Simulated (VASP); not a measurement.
# CsSb2 (P4/nmm) in VASP: relaxation of cell and atoms with PBE

Aim: the relaxation of cell and atoms of CsSb2 with PBE.

Everything below comes from runs of VASP 6.6.1. Logs are shortened: lines on timing, memory, paths and dates and some standing lists are left out, and cuts for length are marked.

## 1. The cell of the first run

The structure is tetragonal, space group P4/nmm (No. 129). Conventional cell: a = 5.758 Å, b = 5.758 Å, c = 8.098 Å, α = 90.00°, β = 90.00°, γ = 90.00°. Within 5.1 Å of Cs (site symmetry 4mm) lie 10 Sb at 3.88 to 4.36 Å and 4 Cs at 4.86 Å. Sb (site symmetry -4m2) has 8 Sb at 3.10 to 4.07 Å and 4 Cs at 3.97 Å within 4.1 Å. Sb (site symmetry 4mm) has 4 Sb at 3.10 Å and 6 Cs at 3.88 to 4.36 Å within 4.4 Å.

## 2. Relaxation of cell and atoms, PBE

File INCAR:

```
  ALGO = Normal
  EDIFF = 1E-7
  EDIFFG = -0.01
  ENCUT = 600
  GGA = PE
  IBRION = 2
  ISIF = 3
  ISMEAR = 0
  LASPH = True
  LCHARG = False
  LREAL = False
  LWAVE = False
  NELM = 100
  NSW = 100
  PREC = Accurate
  SIGMA = 0.1
```

File KPOINTS:

```
k-points
0
Gamma
  8 8 6
```

File POSCAR:

```
CsSb2
1.0
    5.7582036562      0.0000000000      0.0000000000
    0.0000000000      5.7582036562      0.0000000000
    0.0000000000      0.0000000000      8.0982030144
Cs Sb
2 4
Direct
    0.0000000000      0.5000000000      0.6633416537
    0.5000000000      0.0000000000      0.3366583463
    0.0000000000      0.0000000000      0.0000000000
    0.5000000000      0.5000000000      0.0000000000
    0.0000000000      0.5000000000      0.1425287162
    0.5000000000      0.0000000000      0.8574712838
```

Potentials or basis: VASP PAW PBE potentials, release 64 (Cs_sv, Sb).

Started as:

```console
$ cat potpaw_PBE.64/Cs_sv/POTCAR potpaw_PBE.64/Sb/POTCAR > POTCAR
$ mpirun -np 1 vasp_std > vasp.out
```

OUTCAR:

```text
EDIFF = 1E-7
   EDIFFG = -0.01
   ENCUT = 600
   GGA = PE
   IBRION = 2
   ISIF = 3
   ISMEAR = 0
   LASPH = True
   LREAL = False
   NELM = 100
   NSW = 100
   PREC = Accurate

 ion  position               nearest neighbor table
   1  0.000  0.500  0.663-
   2  0.500  0.000  0.337-
   3  0.000  0.000  0.000-   5 3.10   6 3.10   5 3.10   6 3.10
   4  0.500  0.500  0.000-   5 3.10   6 3.10   6 3.10   5 3.10
   5  0.000  0.500  0.143-   3 3.10   4 3.10   3 3.10   4 3.10
   6  0.500  0.000  0.857-   3 3.10   4 3.10   4 3.10   3 3.10

  LATTYP: Found a simple tetragonal cell.
 ALAT       =     5.7582036562
 C/A-ratio  =     1.4063766233

  Lattice vectors:

 A1 = (   5.7582036562,   0.0000000000,   0.0000000000)
 A2 = (   0.0000000000,   5.7582036562,   0.0000000000)
 A3 = (   0.0000000000,   0.0000000000,   8.0982030144)

Analysis of symmetry for initial positions (statically):
=====================================================================
 Subroutine PRICEL returns:
 Original cell was already a primitive cell.

 Routine SETGRP: Setting up the symmetry group for a
 simple tetragonal supercell.

 Subroutine GETGRP returns: Found 16 space group operations
 (whereof  8 operations were pure point group operations)
 out of a pool of 16 trial point group operations.

The static configuration has the point symmetry D_2d.
 The point group associated with its full space group is D_4h.

Analysis of symmetry for dynamics (positions and initial velocities):
=====================================================================
 Subroutine PRICEL returns:
 Original cell was already a primitive cell.

 Routine SETGRP: Setting up the symmetry group for a
 simple tetragonal supercell.

 Subroutine GETGRP returns: Found 16 space group operations
 (whereof  8 operations were pure point group operations)
 out of a pool of 16 trial point group operations.

The dynamic configuration has the point symmetry D_2d.
 The point group associated with its full space group is D_4h.

 Subroutine INISYM returns: Found 16 space group operations
 (whereof  8 operations are pure point group operations),
 and found     1 'primitive' translations

----------------------------------------------------------------------------------------

                                     Primitive cell

  volume of cell :     268.5114

  direct lattice vectors                    reciprocal lattice vectors
     5.758203656  0.000000000  0.000000000     0.173665271  0.000000000  0.000000000
     0.000000000  5.758203656  0.000000000     0.000000000  0.173665271  0.000000000
     0.000000000  0.000000000  8.098203014     0.000000000  0.000000000  0.123484185

  length of vectors
     5.758203656  5.758203656  8.098203014     0.173665271  0.173665271  0.123484185

  position of ions in fractional coordinates (direct lattice)
     0.000000000  0.500000000  0.663341654
     0.500000000  0.000000000  0.336658346
     0.000000000  0.000000000  0.000000000
     0.500000000  0.500000000  0.000000000
     0.000000000  0.500000000  0.142528716
     0.500000000  0.000000000  0.857471284

  ion indices of the primitive-cell ions
   primitive index   ion index
                 1           1
                 2           2
                 3           3
                 4           4
                 5           5
                 6           6

----------------------------------------------------------------------------------------

 KPOINTS: k-points

Automatic generation of k-mesh.
 Grid dimensions read from file:
 generate k-points for:    8    8    6

 Generating k-lattice:

  Cartesian coordinates                     Fractional coordinates (reciprocal lattice)
     0.021708159  0.000000000  0.000000000     0.125000000  0.000000000  0.000000000
     0.000000000  0.021708159  0.000000000     0.000000000  0.125000000  0.000000000
     0.000000000  0.000000000  0.020580698     0.000000000  0.000000000  0.166666667

  Length of vectors
     0.021708159  0.021708159  0.020580698

  Shift w.r.t. Gamma in fractional coordinates (k-lattice)
     0.000000000  0.000000000  0.000000000

 Subroutine IBZKPT returns following result:
 ===========================================

 Found     60 irreducible k-points:

 Following reciprocal coordinates:
            Coordinates               Weight
  0.000000  0.000000  0.000000      1.000000
  0.125000  0.000000  0.000000      4.000000
  0.250000  0.000000  0.000000      4.000000
  0.375000  0.000000  0.000000      4.000000
  0.500000  0.000000  0.000000      2.000000
  0.125000  0.125000  0.000000      4.000000
[... 16 lines left out ...]
  0.375000  0.125000  0.166667     16.000000
  0.500000  0.125000  0.166667      8.000000
 [... further k-points ...]
   k-points           NKPTS =     60   k-points in BZ     NKDIM =     60   number of bands    NBANDS=     23
   number of dos      NEDOS =    301   number of ions     NIONS =      6
   total plane-waves  NPLWV = 161280
   dimension x,y,z NGX =    48 NGY =   48 NGZ =   70
   dimension x,y,z NGXF=    96 NGYF=   96 NGZF=  140
   ions per type =               2   4
   NGX,Y,Z   is equivalent  to a cutoff of  13.86, 13.86, 14.37 a.u.
   NGXF,Y,Z  is equivalent  to a cutoff of  27.72, 27.72, 28.74 a.u.
 SYSTEM =  unknown system
   PREC   = accura    normal or accurate (medium, high low for compatibility)
   ISTART =      0    job   : 0-new  1-cont  2-samecut
   ICHARG =      2    charge: 1-file 2-atom 10-const
   ISPIN  =      1    spin polarized calculation?
   LNONCOLLINEAR =      F non collinear calculations
   LSORBIT =      F    spin-orbit coupling
   LASPH  =      T    aspherical Exc in radial PAW
   ENCUT  =  600.0 eV  44.10 Ry    6.64 a.u.  11.50 11.50 16.17*2*pi/ulx,y,z
   NELM   =    100;   NELMIN=  2; NELMDL= -5     # of ELM steps
   EDIFF  = 0.1E-06   stopping-criterion for ELM
   LREAL  =      F    real-space projection
   EDIFFG = -.1E-01   stopping-criterion for IOM
   NSW    =    100    number of steps for IOM
   IBRION =      2    ionic relax: 0-MD 1-quasi-New 2-CG
   NFREE  =      1    steps in history (QN), initial steepest desc. (CG)
   ISIF   =      3    stress and relaxation
   ISYM   =      2    0-nonsym 1-usesym 2-fastsym
   POTIM  = 0.5000    time-step for ionic-motion
   TEBEG  =    0.0;   TEEND  =   0.0 temperature during run
   PSTRESS=    0.0 pullay stress
   NELECT =      38.0000    total number of electrons
   NUPDOWN=      -1.0000    fix difference up-down
   EMIN   =  10.00;   EMAX   =-10.00  energy-range for DOS
   EFERMI =   0.00;   METHOD = LEGACY
   ISMEAR =     0;   SIGMA  =   0.10  broadening in eV -4-tet -1-fermi 0-gaus
   EFERMI_NEDOS =   21; number of points for ismear=-14 and -15
   IALGO  =     38    algorithm
   IMIX   =      4    mixing-type and parameters
     AMIX     =   0.40;   BMIX     =  1.00
     AMIX_MAG =   1.60;   BMIX_MAG =  1.00
  volume/ion in A,a.u.               =      44.75       302.00
  Fermi-wavevector in a.u.,A,eV,Ry     =   0.853130  1.612182  9.902735  0.727831
  Thomas-Fermi vector in A             =   1.969525
   LORBIT       =      0    0 simple, 1 ext, 2 COOP (PROOUT), +10 PAW based schemes
   GGA     = PE    functional components
   LHFCALC =     F    Hartree Fock is set to
   AEXX    =    0.0000 exact exchange contribution
   IVDW    =     0    specifies the selected vdW correction
   LEPSILON=     F    determine dielectric tensor
   LRPA    =     F    only Hartree local field effects (RPA)
 conjugate gradient relaxation of ions
 non-spin polarized calculation
 Gauss-broadening in eV      SIGMA  =   0.10
  energy-cutoff  :      600.00
  volume of cell :      268.51
 maximum number of plane-waves:      9040
 NGX is ok and might be reduce to    48

--------------------------------------- Ionic step        1  -------------------------------------------

 number of electron      38.0000001 magnetization

 Free energy of the ion-electron system (eV)
  ---------------------------------------------------
  ext. energy  EPLUGINS =         0.00000000
  ---------------------------------------------------
  free energy    TOTEN  =       -19.85485308 eV

  energy without entropy =      -19.84444375  energy(sigma->0) =      -19.84964842

------------------------ aborting loop because EDIFF is reached ----------------------------------------

  FORCE on cell =-STRESS in cart. coord.  units (eV):
  Direction    XX          YY          ZZ          XY          YZ          ZX
  --------------------------------------------------------------------------------------
  -------------------------------------------------------------------------------------
  Total       -0.0173728     -0.0173728     -0.6336352      0.0000000     -0.0000000      0.0000000
  in kB       -0.1036613     -0.1036613     -3.7808301      0.0000000     -0.0000000      0.0000000
  external PRESSURE =      -1.3293843 kB  Pullay stress =       0.0000000 kB
[... 101 lines left out ...]
  FREE ENERGIE OF THE ION-ELECTRON SYSTEM (eV)
  ---------------------------------------------------
  free  energy   TOTEN  =       -19.8607497093 eV

  energy  without entropy=      -19.8509478838  energy(sigma->0) =      -19.85584880

[... ionic steps 4 to 7 ...]

--------------------------------------- Ionic step        8  -------------------------------------------

 number of electron      38.0000002 magnetization

------------------------ aborting loop because EDIFF is reached ----------------------------------------

  FORCE on cell =-STRESS in cart. coord.  units (eV):
  Direction    XX          YY          ZZ          XY          YZ          ZX
  --------------------------------------------------------------------------------------
  -------------------------------------------------------------------------------------
  Total       -0.0010577     -0.0010577     -0.0206567      0.0000000      0.0000000      0.0000000
  in kB       -0.0063337     -0.0063337     -0.1237009      0.0000000      0.0000000      0.0000000
  external PRESSURE =      -0.0454561 kB  Pullay stress =       0.0000000 kB
[... 65 lines left out ...]
  energy  without entropy=      -19.8532751570  energy(sigma->0) =      -19.85830050

--------------------------------------- Ionic step       10  -------------------------------------------

 number of electron      38.0000002 magnetization

 Free energy of the ion-electron system (eV)
  ---------------------------------------------------
  ext. energy  EPLUGINS =         0.00000000
  ---------------------------------------------------
  free energy    TOTEN  =       -19.86339723 eV

  energy without entropy =      -19.85332489  energy(sigma->0) =      -19.85836106

 E-fermi :   3.8571     XC(G=0):  -7.8411

 val. band max:        3.8490581701   @ k =   0.2500   0.0000   0.0000
 cond. band min:       3.8900000886   @ k =   0.0000   0.0000   0.3333
 fundamental gap:      0.0409419185
 Fermi energy:         3.8570558233

 k-point     1 :       0.0000    0.0000    0.0000
  band No.  band energies     occupation
      1     -19.1390      2.00000
      2     -19.1159      2.00000
      3      -7.5901      2.00000
      4      -6.0688      2.00000
      5      -6.0688      2.00000
      6      -5.9520      2.00000
[... 613 lines left out ...]
     22       5.0695      0.00000
     23       5.8302      0.00000

 [... further k-points ...]

------------------------ aborting loop because EDIFF is reached ----------------------------------------

  FORCE on cell =-STRESS in cart. coord.  units (eV):
  Direction    XX          YY          ZZ          XY          YZ          ZX
  --------------------------------------------------------------------------------------
  -------------------------------------------------------------------------------------
  Total        0.0086172      0.0086172     -0.0472734      0.0000000     -0.0000000      0.0000000
  in kB        0.0516589      0.0516589     -0.2833963      0.0000000     -0.0000000      0.0000000
  external PRESSURE =      -0.0600261 kB  Pullay stress =       0.0000000 kB
[... 21 lines left out ...]
  FREE ENERGIE OF THE ION-ELECTRON SYSTEM (eV)
  ---------------------------------------------------
  free  energy   TOTEN  =       -19.8633972260 eV

  energy  without entropy=      -19.8533248884  energy(sigma->0) =      -19.85836106

 reached required accuracy - stopping structural energy minimisation
```

It took 74 min on 1 thread of Intel Xeon 8259CL, shared host; peak memory 0.72 GiB.

What came out:

```yaml
Free_energy: -19.8634 eV
Relaxed_volume: 44.54 Å³/atom
Relaxed_cell: a = 5.771 Å, b = 5.771 Å, c = 8.024 Å, α = 90.00°, β = 90.00°, γ = 90.00°
Space_group_after_relaxing_to_0.1_Å: P4/nmm (No. 129)
Energy_gained_by_relaxing: 1.4 meV/atom
Ionic_steps: 10
Pressure_after_relaxing: 0.0 GPa
Largest_force_after_relaxing: 0.005 eV/Å
Band_gap_on_the_k_mesh: zero (bands 19 and 20 overlap by 1.28 eV)
```

Forces on the atoms (eV/Å):
```
Cs   0.000  0.000 -0.005
Cs   0.000  0.000  0.005
Sb   0.000  0.000  0.000
Sb   0.000  0.000  0.000
Sb   0.000  0.000 -0.003
Sb   0.000  0.000  0.003
```

The path:
| step | energy change (eV) | largest force (eV/Å) | pressure (GPa) | volume (Å³) |
| --- | --- | --- | --- | --- |
| 1 | 0.0000 | 0.1696 | -0.13 | 268.51 |
| 2 | -0.0045 | 0.1078 | 0.00 | 267.07 |
| 3 | -0.0059 | 0.0529 | 0.12 | 265.80 |
| 4 | -0.0070 | 0.0435 | 0.01 | 266.90 |
| 5 | -0.0072 | 0.0395 | -0.04 | 267.56 |
| 6 | -0.0079 | 0.0326 | -0.03 | 267.58 |
| 7 | -0.0083 | 0.0200 | 0.00 | 267.63 |
| 8 | -0.0084 | 0.0143 | 0.00 | 267.55 |
| 9 | -0.0085 | 0.0052 | 0.00 | 267.41 |
| 10 | -0.0085 | 0.0049 | -0.01 | 267.26 |

Final structure:
```xyz
6
Lattice="5.7713 0.0000 0.0000 0.0000 5.7713 0.0000 0.0000 0.0000 8.0238" Properties=species:S:1:pos:R:3 pbc="T T T"
Cs    0.0000    2.8857    5.3032
Cs    2.8857    0.0000    2.7206
Sb    0.0000    5.7713    0.0000
Sb    2.8857    2.8857    0.0000
Sb    0.0000    2.8857    1.1095
Sb    2.8857    0.0000    6.9143
```

Caveat: spin-orbit coupling is left out, which moves the levels of the heavy elements.

The gap in the log of VASP goes by the Fermi energy; the results here count the filled bands.